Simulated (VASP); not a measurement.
Set up this calculation in VASP 6.6.1, as the native input.

```yaml
Task: single point
Functional: LDA
Potentials_or_basis: VASP PAW LDA potentials, release 64 (Ti_sv, O)
Cutoff: 600 eV
k_mesh: 6 × 6 × 10
Occupations: gaussian, width 0.02 eV
Spin: no spin polarisation
Dipole_correction: no
Further_INCAR_settings: ALGO = Normal; EDIFF = 1e-06; NBANDS = 33
```

The structure of TiO2 lies in POSCAR:

```
TiO2
1.0
    4.5481625359      0.0000000000      0.0000000000
    0.0000000000      4.5481625359      0.0000000000
    0.0000000000      0.0000000000      2.9171278034
Ti O
2 4
Direct
    0.0000000000      0.0000000000      0.0000000000
    0.5000000000      0.5000000000      0.5000000000
    0.3039660876      0.3039660876      0.0000000000
    0.1960339124      0.8039660876      0.5000000000
    0.6960339124      0.6960339124      0.0000000000
    0.8039660876      0.1960339124      0.5000000000
```

The input as run:

INCAR

```
PREC = Accurate
ENCUT = 600
EDIFF = 1E-6
ISMEAR = 0
SIGMA = 0.02
LREAL = False
LASPH = True
NELM = 120
ALGO = Normal
ISIF = 2
LWAVE = False
LCHARG = True
LELF = True
LVHAR = True
NBANDS = 33
GGA_COMPAT = False
```

KPOINTS

```
regular mesh
0
Gamma
  6 6 10
```

Potentials or basis: VASP PAW LDA potentials, release 64 (Ti_sv, O).

The run is started by

```console
$ cat potpaw_LDA.64/Ti_sv/POTCAR potpaw_LDA.64/O/POTCAR > POTCAR
$ mpirun -np 1 vasp_std > vasp.out
```

It gave:

The pressure is 1.0 GPa. The largest force is 0.036 eV/Å and the band gap on the k mesh is 1.83 eV.

Run time: 2.2 min on 1 thread of Intel Xeon 8481C (shared host), peak memory 0.23 GiB.
